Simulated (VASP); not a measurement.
Write the native input for VASP 6.6.1 that does the following.

| Item | Value |
| --- | --- |
| Task | single point |
| Functional | PBEsol |
| Potentials or basis | VASP PAW PBE potentials, release 64 (Mo_sv, S) |
| Cutoff | 500 eV |
| k mesh | 8 × 8 × 1 |
| Occupations | methfessel-paxton, width 0.1 eV |
| Spin | no spin polarisation |
| Dipole correction | no |
| Further INCAR settings | ALGO = Normal; EDIFF = 1e-06; NBANDS = 35 |

The structure of MoS2 lies in POSCAR:

```
MoS2
1.0
    3.1305552995      0.0000000000      0.0000000000
   -1.5652781413      2.7111410019      0.0000000000
    0.0000000000      0.0000000000     21.3031668263
Mo S
2 4
Direct
    0.6666666667      0.3333333333      0.1488400000
    0.3333333333      0.6666666667      0.8511600000
    0.3333333333      0.6666666667      0.2203750000
    0.6666666667      0.3333333333      0.9227490000
    0.3333333333      0.6666666667      0.0772510000
    0.6666666667      0.3333333333      0.7796250000
```

One way to write it, as run:

INCAR

```
  ALGO = Normal
  EDIFF = 1E-6
  ENCUT = 500
  GGA = PS
  GGA_COMPAT = F
  ISIF = 2
  ISMEAR = 1
  LASPH = T
  LCHARG = T
  LELF = T
  LREAL = F
  LVHAR = T
  LWAVE = F
  NBANDS = 35
  NELM = 120
  PREC = Accurate
  SIGMA = 0.1
```

KPOINTS

```
k-points
0
Gamma
  8 8 1
```

Potentials or basis: VASP PAW PBE potentials, release 64 (Mo_sv, S).

Run with:

```console
$ cat potpaw_PBE.64/Mo_sv/POTCAR potpaw_PBE.64/S/POTCAR > POTCAR
$ mpirun -np 1 vasp_std > vasp.out
```

It gave:

The largest force is 0.782 eV/Å and the band gap on the k mesh is 1.52 eV (least direct gap 2.10 eV).

Caveat: there is no dipole correction, which matters where the two faces differ; the PAW data sets were made with another functional, which shifts forces and pressure a little.

Wall time 84 s on 1 thread of Intel Xeon 8481C, on a shared host, peak memory 0.3 GiB.
